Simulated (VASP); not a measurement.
Here is a VASP 6.6.1 calculation.

File POSCAR:

```
BeS
1.0
    0.0000000000      2.4430542492      2.3987921173
    2.4430542492      0.0000000000      2.3987921173
    2.4430542492      2.4430542492      0.0000000000
Be S
1 1
Direct
    0.0000000000      0.0000000000      0.0000000000
    0.2500000000      0.2500000000      0.2500000000
```

File INCAR.step1:

```
SYSTEM = BeS
ALGO     = Normal         ! electronic algorithm
EDIFF    = 1E-5           ! SCF threshold, eV
ENCUT    = 520            ! plane-wave cutoff, eV
GGA      = PE             ! functional
GGA_COMPAT= .False.      
ISIF     = 2              ! what is computed and relaxed
ISMEAR   = 0              ! smearing method
LASPH    = .True.         ! aspherical terms in the spheres
LCHARG   = .False.        ! write CHGCAR
LREAL    = .False.        ! projectors in reciprocal space
LWAVE    = .True.         ! write WAVECAR
NBANDS   = 11             ! bands
NELM     = 120            ! most SCF steps
PREC     = Accurate       ! precision mode
SIGMA    = 0.01           ! smearing width, eV
```

INCAR.step2

```
SYSTEM = BeS
ALGO     = Normal         ! electronic algorithm
EDIFF    = 1E-6           ! SCF threshold, eV
ENCUT    = 520            ! plane-wave cutoff, eV
GGA      = PE             ! functional
GGA_COMPAT= .False.      
HFSCREEN = 0.2079         ! screening, 1/A
ISIF     = 2              ! what is computed and relaxed
ISMEAR   = 0              ! smearing method
ISTART   = 1            
LASPH    = .True.         ! aspherical terms in the spheres
LCHARG   = .False.        ! write CHGCAR
LHFCALC  = .True.         ! exact exchange
LREAL    = .False.        ! projectors in reciprocal space
LWAVE    = .False.        ! write WAVECAR
NBANDS   = 11             ! bands
NELM     = 120            ! most SCF steps
PREC     = Accurate       ! precision mode
PRECFOCK = Normal       
SIGMA    = 0.01           ! smearing width, eV
```

KPOINTS

```
k-points
0
Gamma
  6 6 6
  0 0 0
```

Potentials or basis: VASP PAW PBE potentials, release 64 (Be, S).

Command:

```sh
$ cat potpaw_PBE.64/Be/POTCAR potpaw_PBE.64/S/POTCAR > POTCAR
$ cp INCAR.step1 INCAR
$ mpirun -np 1 vasp_std > vasp.out
$ cp INCAR.step2 INCAR
$ mpirun -np 1 vasp_std > vasp.out
```

Q: What does it give for the band gap on the k mesh?

A: 3.90 eV (least direct gap 6.79 eV).

Q: Estimate the pressure.

A: -0.3 GPa.

Stress tensor (GPa, compression positive):
```
-0.94  0.00  0.00
 0.00 -0.94  0.00
 0.00  0.00  0.88
```

Caveat: the PAW data sets were made with another functional, which shifts forces and pressure a little. A k mesh can miss the band edges.

The HSE06 single point behind this (2 atoms in its input) took 12 min of wall time on one MPI rank of virtual AMD Turin. The host was shared, so the time is rough.
